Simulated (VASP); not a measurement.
Set up this calculation in VASP 6.6.1, as the native input.

| Property | Result |
| --- | --- |
| Task | relaxation of cell and atoms |
| Functional | PBE |
| Potentials or basis | VASP PAW PBE potentials, release 64 (Si, C) |
| Cutoff | 600 eV |
| k mesh | 16 × 16 × 16 |
| Occupations | gaussian, width 0.02 eV |
| Spin | no spin polarisation |
| Target pressure | 1e-06 GPa |
| Dipole correction | no |
| Further INCAR settings | ALGO = Normal; EDIFF = 1e-07; IBRION = 2; EDIFFG = -0.004; NSW = 70; ISIF = 3 |

The structure of SiC lies in POSCAR:

```
SiC
1.0
    0.0000000000      2.1899070837      2.1899070837
    2.1899070837      0.0000000000      2.1899070837
    2.1899070837      2.1899070837      0.0000000000
Si C
1 1
Direct
    0.0000000000      0.0000000000      0.0000000000
    0.2500000000      0.2500000000      0.2500000000
```

One way to write it, as run:

INCAR

```
ALGO = Normal ; EDIFF = 1E-7
EDIFFG = -0.004 ; ENCUT = 600
GGA = PE ; GGA_COMPAT = False
IBRION = 2 ; ISIF = 3
ISMEAR = 0 ; LASPH = True
LCHARG = False ; LREAL = False
LWAVE = False ; NELM = 120
NELMIN = 4 ; NSW = 70
PREC = Accurate ; PSTRESS = 9.999999999999999e-06
SIGMA = 0.02
```

KPOINTS

```
k-points
0
Gamma
  16 16 16
```

Potentials or basis: VASP PAW PBE potentials, release 64 (Si, C).

The run is started by

```sh
$ cat potpaw_PBE.64/Si/POTCAR potpaw_PBE.64/C/POTCAR > POTCAR
$ mpirun -np 1 vasp_std > vasp.out
```

Results of the run:

```json
{"Relaxed volume": "10.49 Å³/atom", "Relaxed cell": "a = 3.096 Å, b = 3.096 Å, c = 3.096 Å, α = 60.00°, β = 60.00°, γ = 60.00°", "Space group after relaxing (to 0.1 Å)": "F-43m (No. 216)", "Energy change on relaxing (the run minimises the enthalpy)": "-0.0 meV/atom", "Ionic steps": "3", "Pressure after relaxing": "0.0 GPa", "Band gap on the k mesh": "1.37 eV (least direct gap 4.53 eV)"}
```

Caveat: the cell is relaxed towards a set pressure, so the run minimises the enthalpy, not the energy.

Run time: 47 s on 1 thread of Intel Xeon 8481C, on a shared host, peak memory 0.17 GiB.
